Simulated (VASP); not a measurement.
# In3TeCl (Pm-3m) in VASP: single point with PBE

Aim: the single point of In3TeCl with PBE.

All numbers are computed with VASP 6.6.1; they aren't measurements. Logs are shortened: lines on timing, memory, paths and dates and some standing lists are left out, and cuts for length are marked.

## Step 1: The cell of the first run

The structure is cubic, space group Pm-3m (No. 221). Conventional cell: a = 6.069 Å, b = 6.069 Å, c = 6.069 Å, α = 90.00°, β = 90.00°, γ = 90.00°. Cl (site symmetry m-3m) has 12 In at 4.29 Å and 8 Te at 5.26 Å within 5.6 Å. Te (site symmetry m-3m) has 6 In at 3.03 Å within 4.0 Å. In (site symmetry 4/mmm) has 2 Te at 3.03 Å within 4.0 Å.

## Step 2: Single point, PBE

Contents of INCAR:

```
PREC = Accurate ; ENCUT = 500
EDIFF = 1E-6 ; ISMEAR = 0
SIGMA = 0.05 ; LREAL = F
LASPH = T ; NELM = 120
ALGO = Normal ; ISIF = 2
LWAVE = F ; LCHARG = F
GGA = PE ; NBANDS = 34
GGA_COMPAT = F
```

Contents of KPOINTS:

```
regular mesh
0
Gamma
  4 4 4
```

Contents of POSCAR:

```
In3TeCl
1.0
    6.0691138908      0.0000000000      0.0000000000
    0.0000000000      6.0691138908      0.0000000000
    0.0000000000      0.0000000000      6.0691138908
Cl Te In
1 1 3
Direct
    0.0000000000      0.0000000000      0.0000000000
    0.5000000000      0.5000000000      0.5000000000
    0.5000000000      0.5000000000      0.0000000000
    0.5000000000      0.0000000000      0.5000000000
    0.0000000000      0.5000000000      0.5000000000
```

Potentials or basis: VASP PAW PBE potentials, release 64 (Cl, Te, In_d).

Run with:

```bash
$ cat potpaw_PBE.64/Cl/POTCAR potpaw_PBE.64/Te/POTCAR potpaw_PBE.64/In_d/POTCAR > POTCAR
$ mpirun -np 1 vasp_std > vasp.out
```

OUTCAR:

```text
PREC = Accurate
   ENCUT = 500
   EDIFF = 1E-6
   ISMEAR = 0
   LREAL = F
   LASPH = T
   NELM = 120
   ISIF = 2
   GGA = PE

 ion  position               nearest neighbor table
   1  0.000  0.000  0.000-
   2  0.500  0.500  0.500-   3 3.03   4 3.03   5 3.03   3 3.03   4 3.03   5 3.03
   3  0.500  0.500  0.000-   2 3.03   2 3.03
   4  0.500  0.000  0.500-   2 3.03   2 3.03
   5  0.000  0.500  0.500-   2 3.03   2 3.03

  LATTYP: Found a simple cubic cell.
 ALAT       =     6.0691138908

  Lattice vectors:

 A1 = (   6.0691138908,   0.0000000000,   0.0000000000)
 A2 = (   0.0000000000,   6.0691138908,   0.0000000000)
 A3 = (   0.0000000000,   0.0000000000,   6.0691138908)

Analysis of symmetry for initial positions (statically):
=====================================================================
 Subroutine PRICEL returns:
 Original cell was already a primitive cell.

 Routine SETGRP: Setting up the symmetry group for a
 simple cubic supercell.

 Subroutine GETGRP returns: Found 48 space group operations
 (whereof 48 operations were pure point group operations)
 out of a pool of 48 trial point group operations.

The static configuration has the point symmetry O_h .

Analysis of symmetry for dynamics (positions and initial velocities):
=====================================================================
 Subroutine PRICEL returns:
 Original cell was already a primitive cell.

 Routine SETGRP: Setting up the symmetry group for a
 simple cubic supercell.

 Subroutine GETGRP returns: Found 48 space group operations
 (whereof 48 operations were pure point group operations)
 out of a pool of 48 trial point group operations.

The dynamic configuration has the point symmetry O_h .

 Subroutine INISYM returns: Found 48 space group operations
 (whereof 48 operations are pure point group operations),
 and found     1 'primitive' translations

----------------------------------------------------------------------------------------

                                     Primitive cell

  volume of cell :     223.5506

  direct lattice vectors                    reciprocal lattice vectors
     6.069113891  0.000000000  0.000000000     0.164768699  0.000000000  0.000000000
[... 73 lines left out ...]
   LSORBIT =      F    spin-orbit coupling
   LASPH  =      T    aspherical Exc in radial PAW
   ENCUT  =  500.0 eV  36.75 Ry    6.06 a.u.  11.07 11.07 11.07*2*pi/ulx,y,z
   NELM   =    120;   NELMIN=  2; NELMDL= -5     # of ELM steps
   EDIFF  = 0.1E-05   stopping-criterion for ELM
   LREAL  =      F    real-space projection
   EDIFFG = 0.1E-04   stopping-criterion for IOM
   NSW    =      0    number of steps for IOM
   IBRION =     -1    ionic relax: 0-MD 1-quasi-New 2-CG
   NFREE  =      0    steps in history (QN), initial steepest desc. (CG)
   ISIF   =      2    stress and relaxation
   ISYM   =      2    0-nonsym 1-usesym 2-fastsym
   POTIM  = 0.5000    time-step for ionic-motion
   TEBEG  =    0.0;   TEEND  =   0.0 temperature during run
   PSTRESS=    0.0 pullay stress
   NELECT =      52.0000    total number of electrons
   NUPDOWN=      -1.0000    fix difference up-down
   EMIN   =  10.00;   EMAX   =-10.00  energy-range for DOS
   EFERMI =   0.00;   METHOD = LEGACY
   ISMEAR =     0;   SIGMA  =   0.05  broadening in eV -4-tet -1-fermi 0-gaus
   EFERMI_NEDOS =   21; number of points for ismear=-14 and -15
   IALGO  =     38    algorithm
   IMIX   =      4    mixing-type and parameters
     AMIX     =   0.40;   BMIX     =  1.00
     AMIX_MAG =   1.60;   BMIX_MAG =  1.00
  volume/ion in A,a.u.               =      44.71       301.72
  Fermi-wavevector in a.u.,A,eV,Ry     =   1.006817  1.902609 13.791968  1.013681
  Thomas-Fermi vector in A             =   2.139583
   LORBIT       =      0    0 simple, 1 ext, 2 COOP (PROOUT), +10 PAW based schemes
   GGA     = PE    functional components
   LHFCALC =     F    Hartree Fock is set to
   AEXX    =    0.0000 exact exchange contribution
   IVDW    =     0    specifies the selected vdW correction
   LEPSILON=     F    determine dielectric tensor
   LRPA    =     F    only Hartree local field effects (RPA)
 non-spin polarized calculation
 Gauss-broadening in eV      SIGMA  =   0.05
  energy-cutoff  :      500.00
  volume of cell :      223.55
 maximum number of plane-waves:      5702
 NGX is ok and might be reduce to    48
   NGX = 23   NGY = 23   NGZ = 23

 number of electron      52.0000021 magnetization

 Free energy of the ion-electron system (eV)
  ---------------------------------------------------
  ext. energy  EPLUGINS =         0.00000000
  ---------------------------------------------------
  free energy    TOTEN  =       -12.02653463 eV

  energy without entropy =      -12.01323656  energy(sigma->0) =      -12.01988559

 E-fermi :   2.5620     XC(G=0):  -7.3305

 val. band max:        2.5488998714   @ k =   0.5000   0.2500   0.0000
 cond. band min:       2.5781226733   @ k =   0.5000   0.5000   0.2500
 fundamental gap:      0.0292228019
 Fermi energy:         2.5620093233

 k-point     1 :       0.0000    0.0000    0.0000
  band No.  band energies     occupation
      1     -12.6830      2.00000
      2     -12.5055      2.00000
      3     -12.5055      2.00000
      4     -12.4935      2.00000
      5     -12.4935      2.00000
      6     -12.4935      2.00000
[... 359 lines left out ...]
     33       6.4970      0.00000
     34       6.4970      0.00000

------------------------ aborting loop because EDIFF is reached ----------------------------------------

  FORCE on cell =-STRESS in cart. coord.  units (eV):
  Direction    XX          YY          ZZ          XY          YZ          ZX
  --------------------------------------------------------------------------------------
  -------------------------------------------------------------------------------------
  Total        1.0099550      1.0099550      1.0099550     -0.0000000     -0.0000000      0.0000000
  in kB        7.2383030      7.2383030      7.2383030     -0.0000000     -0.0000000      0.0000000
  external PRESSURE =       7.2383030 kB  Pullay stress =       0.0000000 kB

 VOLUME and BASIS-vectors are now :
 -----------------------------------------------------------------------------
  energy-cutoff  :      500.00
  volume of cell :      223.55
      direct lattice vectors                 reciprocal lattice vectors
     6.069113891  0.000000000  0.000000000     0.164768699  0.000000000  0.000000000
     0.000000000  6.069113891  0.000000000     0.000000000  0.164768699  0.000000000
     0.000000000  0.000000000  6.069113891     0.000000000  0.000000000  0.164768699

 POSITION                                       TOTAL-FORCE (eV/Angst)
 -----------------------------------------------------------------------------------
      0.00000      0.00000      0.00000         0.000000      0.000000      0.000000
      3.03456      3.03456      3.03456         0.000000      0.000000      0.000000
      3.03456      3.03456      0.00000         0.000000      0.000000      0.000000
      3.03456      0.00000      3.03456         0.000000      0.000000      0.000000
      0.00000      3.03456      3.03456         0.000000      0.000000      0.000000
 -----------------------------------------------------------------------------------
    total drift:                                0.000000      0.000000     -0.000000

  FREE ENERGIE OF THE ION-ELECTRON SYSTEM (eV)
  ---------------------------------------------------
  free  energy   TOTEN  =       -12.0265346280 eV

  energy  without entropy=      -12.0132365593  energy(sigma->0) =      -12.01988559
```

stdout:

```text
POSCAR found type information on POSCAR ClTeIn
 POSCAR found :  3 types and       5 ions
 scaLAPACK will be used
 LDA part: xc-table for (Slater+PW92), standard interpolation
 POSCAR, INCAR and KPOINTS ok, starting setup
 FFT: planning ... GRIDC
 FFT: planning ... GRID_SOFT
 FFT: planning ... GRID
 WAVECAR not read
 entering main loop
```

It took 83 s on 1 thread of Intel Xeon 8481C, shared host; peak memory 0.35 GiB.

What came out:

```
Free energy            : -12.0265 eV
Pressure               : 0.7 GPa
Band gap on the k mesh : zero (bands 26 and 27 overlap by 0.08 eV)
```

Caveat: spin-orbit coupling is left out, which moves the levels of the heavy elements.

The gap in the log of VASP goes by the Fermi energy; the results here count the filled bands.